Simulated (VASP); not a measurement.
# SrTiO3 (Pm-3m) in VASP: single point with PBEsol

Aim: the single point of SrTiO3 with PBEsol.

All numbers are computed with VASP 6.6.1; they aren't measurements. Logs are shortened: lines on timing, memory, paths and dates and some standing lists are left out, and cuts for length are marked.

### 1 The cell of the first run

Symmetry: Pm-3m, No. 221, cubic system. Conventional cell: a = 3.891 Å, b = 3.891 Å, c = 3.891 Å, α = 90.00°, β = 90.00°, γ = 90.00°. Sr (site symmetry m-3m) has 12 O at 2.75 Å and 8 Ti at 3.37 Å within 3.6 Å. Within 2.6 Å of Ti (site symmetry m-3m) lie 6 O at 1.95 Å. O (site symmetry 4/mmm) has 2 Ti at 1.95 Å within 2.6 Å.

### 2 Single point, PBEsol

File INCAR:

```
  ALGO = Normal
  EDIFF = 1E-7
  ENCUT = 520
  GGA = PS
  ISIF = 2
  ISMEAR = 0
  LASPH = True
  LCHARG = False
  LREAL = Auto
  LWAVE = False
  NBANDS = 163
  NELM = 80
  PREC = Accurate
  SIGMA = 0.02
```

File KPOINTS:

```
k-points
0
Gamma
  3 3 3
```

File POSCAR:

```
SrTiO3
1.0
   -3.8911418677      3.8911418677     -3.8911418677
    7.7822837354      3.8911418677      0.0000000000
    0.0000000000     -7.7822837354     -3.8911418677
Sr Ti O
7 7 21
Direct
    0.8571428571      0.4285714286      0.1428571429
    0.1428571429      0.5714285714      0.8571428571
    0.5714285714      0.2857142857      0.4285714286
    0.4285714286      0.7142857143      0.5714285714
    0.7142857143      0.8571428571      0.2857142857
    0.0000000000      0.0000000000      0.0000000000
    0.2857142857      0.1428571429      0.7142857143
    0.0714285714      0.2857142857      0.4285714286
    0.3571428571      0.4285714286      0.1428571429
    0.7857142857      0.1428571429      0.7142857143
    0.6428571429      0.5714285714      0.8571428571
    0.9285714286      0.7142857143      0.5714285714
    0.2142857143      0.8571428571      0.2857142857
    0.5000000000      0.0000000000      0.0000000000
    0.2142857143      0.3571428571      0.2857142857
    0.5000000000      0.5000000000      0.0000000000
    0.9285714286      0.2142857143      0.5714285714
    0.7857142857      0.6428571429      0.7142857143
    0.0714285714      0.7857142857      0.4285714286
    0.3571428571      0.9285714286      0.1428571429
    0.6428571429      0.0714285714      0.8571428571
    0.3571428571      0.4285714286      0.6428571429
    0.6428571429      0.5714285714      0.3571428571
    0.0714285714      0.2857142857      0.9285714286
    0.9285714286      0.7142857143      0.0714285714
    0.2142857143      0.8571428571      0.7857142857
    0.5000000000      0.0000000000      0.5000000000
    0.7857142857      0.1428571429      0.2142857143
    0.1428571429      0.0714285714      0.3571428571
    0.4285714286      0.2142857143      0.0714285714
    0.8571428571      0.9285714286      0.6428571429
    0.7142857143      0.3571428571      0.7857142857
    0.0000000000      0.5000000000      0.5000000000
    0.2857142857      0.6428571429      0.2142857143
    0.5714285714      0.7857142857      0.9285714286
```

Potentials or basis: VASP PAW PBE potentials, release 64 (Sr_sv, Ti_sv, O).

Started as:

```bash
$ cat potpaw_PBE.64/Sr_sv/POTCAR potpaw_PBE.64/Ti_sv/POTCAR potpaw_PBE.64/O/POTCAR > POTCAR
$ mpirun -np 1 vasp_std > vasp.out
```

OUTCAR:

```text
EDIFF = 1E-7
   ENCUT = 520
   GGA = PS
   ISIF = 2
   ISMEAR = 0
   LASPH = True
   LREAL = Auto
   NELM = 80
   PREC = Accurate

 ion  position               nearest neighbor table
   1  0.857  0.429  0.143-  23 2.75  30 2.75  16 2.75  19 2.75  33 2.75  28 2.75  25 2.75  32 2.75
                            24 2.75  34 2.75  15 2.75  21 2.75  12 3.37  13 3.37  11 3.37   9 3.37
   2  0.143  0.571  0.857-  22 2.75  35 2.75  16 2.75  33 2.75  17 2.75  26 2.75  25 2.75  34 2.75
                            24 2.75  32 2.75  18 2.75  20 2.75   8 3.37  10 3.37   9 3.37  11 3.37
   3  0.571  0.286  0.429-  29 2.75  15 2.75  20 2.75  32 2.75  27 2.75  17 2.75  28 2.75  22 2.75
                            23 2.75  18 2.75  33 2.75  30 2.75  11 3.37  10 3.37   8 3.37   8 3.37
   4  0.429  0.714  0.571-  31 2.75  18 2.75  21 2.75  34 2.75  27 2.75  19 2.75  26 2.75  22 2.75
                            23 2.75  15 2.75  33 2.75  35 2.75   9 3.37  13 3.37  12 3.37  12 3.37
   5  0.714  0.857  0.286-  19 2.75  16 2.75  35 2.75  23 2.75  34 2.75  25 2.75  31 2.75  17 2.75
                            27 2.75  29 2.75  20 2.75  28 2.75  12 3.37   9 3.37  13 3.37  13 3.37
   6  0.000  0.000  0.000-  20 2.75  21 2.75  15 2.75  18 2.75  29 2.75  31 2.75  24 2.75  25 2.75
                            26 2.75  28 2.75  30 2.75  35 2.75  14 3.37  14 3.37   9 3.37  11 3.37
   7  0.286  0.143  0.714-  17 2.75  16 2.75  30 2.75  22 2.75  32 2.75  24 2.75  29 2.75  19 2.75
                            27 2.75  31 2.75  21 2.75  26 2.75   8 3.37  11 3.37  10 3.37  10 3.37
   8  0.071  0.286  0.429-  17 1.95  33 1.95  28 1.95  22 1.95  15 1.95  29 1.95   2 3.37   7 3.37
                             3 3.37   3 3.37   5 3.37   1 3.37   6 3.37   4 3.37
   9  0.357  0.429  0.143-  15 1.95  34 1.95  24 1.95  23 1.95  16 1.95  30 1.95   4 3.37   5 3.37
[... 30 lines left out ...]
  34  0.286  0.643  0.214-  13 1.95   9 1.95   4 2.75   5 2.75   2 2.75   1 2.75
  35  0.571  0.786  0.929-  14 1.95  11 1.95   2 2.75   5 2.75   6 2.75   4 2.75

  LATTYP: Found a trigonal (rhomboedric) cell.
 ALAT       =     8.7008577263
 COS(alpha) =    -0.4000000000

  Lattice vectors:

 A1 = (  -7.7822837354,  -3.8911418677,   0.0000000000)
 A2 = (   0.0000000000,   7.7822837354,   3.8911418677)
 A3 = (   3.8911418677,   0.0000000000,  -7.7822837354)

Analysis of symmetry for initial positions (statically):
=====================================================================
 Subroutine PRICEL returns following result:

  LATTYP: Found a simple cubic cell.
 ALAT       =     3.8911418677

  Lattice vectors:

 A1 = (   0.0000000016,  -0.0000000016,   3.8911418677)
 A2 = (   0.0000000008,  -3.8911418685,   0.0000000000)
 A3 = (   3.8911418681,  -0.0000000004,   0.0000000000)

   7 primitive cells build up your supercell.

 Routine SETGRP: Setting up the symmetry group for a
 trigonal (rhombohedral) supercell.

 Subroutine GETGRP returns: Found  6 space group operations
 (whereof  6 operations were pure point group operations)
[... 128 lines left out ...]
   ISMEAR =     0;   SIGMA  =   0.02  broadening in eV -4-tet -1-fermi 0-gaus
   EFERMI_NEDOS =   21; number of points for ismear=-14 and -15
   IALGO  =     38    algorithm
   IMIX   =      4    mixing-type and parameters
     AMIX     =   0.40;   BMIX     =  1.00
     AMIX_MAG =   1.60;   BMIX_MAG =  1.00
  volume/ion in A,a.u.               =      11.78        79.52
  Fermi-wavevector in a.u.,A,eV,Ry     =   1.438857  2.719046 28.168287  2.070311
  Thomas-Fermi vector in A             =   2.557778
   LORBIT       =      0    0 simple, 1 ext, 2 COOP (PROOUT), +10 PAW based schemes
   GGA     = PS    functional components
   LHFCALC =     F    Hartree Fock is set to
   AEXX    =    0.0000 exact exchange contribution
   IVDW    =     0    specifies the selected vdW correction
   LEPSILON=     F    determine dielectric tensor
   LRPA    =     F    only Hartree local field effects (RPA)
 non-spin polarized calculation
 Gauss-broadening in eV      SIGMA  =   0.02
  energy-cutoff  :      520.00
  volume of cell :      412.41
 maximum number of plane-waves:     11127
 NGX is ok and might be reduce to    50

 number of electron     279.9999954 magnetization

 Free energy of the ion-electron system (eV)
  ---------------------------------------------------
  ext. energy  EPLUGINS =         0.00000000
  ---------------------------------------------------
  free energy    TOTEN  =      -294.12629167 eV

  energy without entropy =     -294.12629167  energy(sigma->0) =     -294.12629167

 E-fermi :   4.2747     XC(G=0): -11.5967

 val. band max:        4.0531648743   @ k =  -0.3333   0.3333   0.3333
 cond. band min:       5.9330716850   @ k =   0.0000   0.0000   0.0000
 fundamental gap:      1.8799068107
 Fermi energy:         4.2747211965

 k-point     1 :       0.0000    0.0000    0.0000
  band No.  band energies     occupation
      1     -52.0434      2.00000
      2     -52.0404      2.00000
      3     -52.0404      2.00000
      4     -52.0404      2.00000
      5     -52.0404      2.00000
      6     -52.0404      2.00000
[... 919 lines left out ...]
    151       7.5832      0.00000
    152       7.7330      0.00000
 [bands above 152 left out]

------------------------ aborting loop because EDIFF is reached ----------------------------------------

  FORCE on cell =-STRESS in cart. coord.  units (eV):
  Direction    XX          YY          ZZ          XY          YZ          ZX
  --------------------------------------------------------------------------------------
  -------------------------------------------------------------------------------------
  Total        1.7413038      1.7413038      1.7413038      0.0014628      0.0014628     -0.0014628
  in kB        6.7648144      6.7648144      6.7648144      0.0056828      0.0056828     -0.0056828
  external PRESSURE =       6.7648144 kB  Pullay stress =       0.0000000 kB

 VOLUME and BASIS-vectors are now :
 -----------------------------------------------------------------------------
  energy-cutoff  :      520.00
  volume of cell :      412.41
      direct lattice vectors                 reciprocal lattice vectors
    -3.891141868  3.891141868 -3.891141868    -0.036713424  0.073426849 -0.146853698
     7.782283735  3.891141868  0.000000000     0.110140273  0.036713424 -0.073426849
     0.000000000 -7.782283735 -3.891141868     0.036713424 -0.073426849 -0.110140273

 POSITION                                       TOTAL-FORCE (eV/Angst)
 -----------------------------------------------------------------------------------
      0.00000      3.89114     -3.89114        -0.000000     -0.000000     -0.000000
      3.89114     -3.89114     -3.89114         0.000000     -0.000000     -0.000000
      0.00000     -0.00000     -3.89114         0.000000     -0.000000     -0.000000
      3.89114      0.00000     -3.89114         0.000000     -0.000000     -0.000000
      3.89114      3.89114     -3.89114         0.000000     -0.000000     -0.000000
      0.00000      0.00000      0.00000         0.000000     -0.000000     -0.000000
[... 27 lines left out ...]
      3.89114      1.94557     -1.94557        -0.000000      0.000000      0.000000
      3.89114     -1.94557     -5.83671         0.000000     -0.000000     -0.000000
 -----------------------------------------------------------------------------------
    total drift:                                0.000000      0.000000      0.000000

  FREE ENERGIE OF THE ION-ELECTRON SYSTEM (eV)
  ---------------------------------------------------
  free  energy   TOTEN  =      -294.1262916712 eV

  energy  without entropy=     -294.1262916712  energy(sigma->0) =     -294.12629167
```

stdout:

```text
POSCAR found type information on POSCAR SrTiO
 POSCAR found :  3 types and      35 ions
 scaLAPACK will be used
 -----------------------------------------------------------------------------
|                                                                             |
|                                                                             |
|     You enforced a specific xc type in the INCAR file but a different       |
|     I HOPE YOU KNOW WHAT YOU ARE DOING!                                     |
|                                                                             |
 -----------------------------------------------------------------------------

 LDA part: xc-table for (Slater+PW92), standard interpolation
 POSCAR, INCAR and KPOINTS ok, starting setup
 FFT: planning ... GRIDC
 FFT: planning ... GRID_SOFT
 FFT: planning ... GRID
 WAVECAR not read
 entering main loop
```

It took 24 min on 1 thread of Intel Xeon (Emerald Rapids), shared host; peak memory 0.7 GiB.

What came out:

```yaml
Free_energy: -294.1263 eV
Pressure: 0.7 GPa
Band_gap_on_the_k_mesh: 1.88 eV
```

Caveat: the PAW data sets were made with another functional, which shifts forces and pressure a little; an odd mesh through Γ misses points on the zone boundary, where band edges can lie.
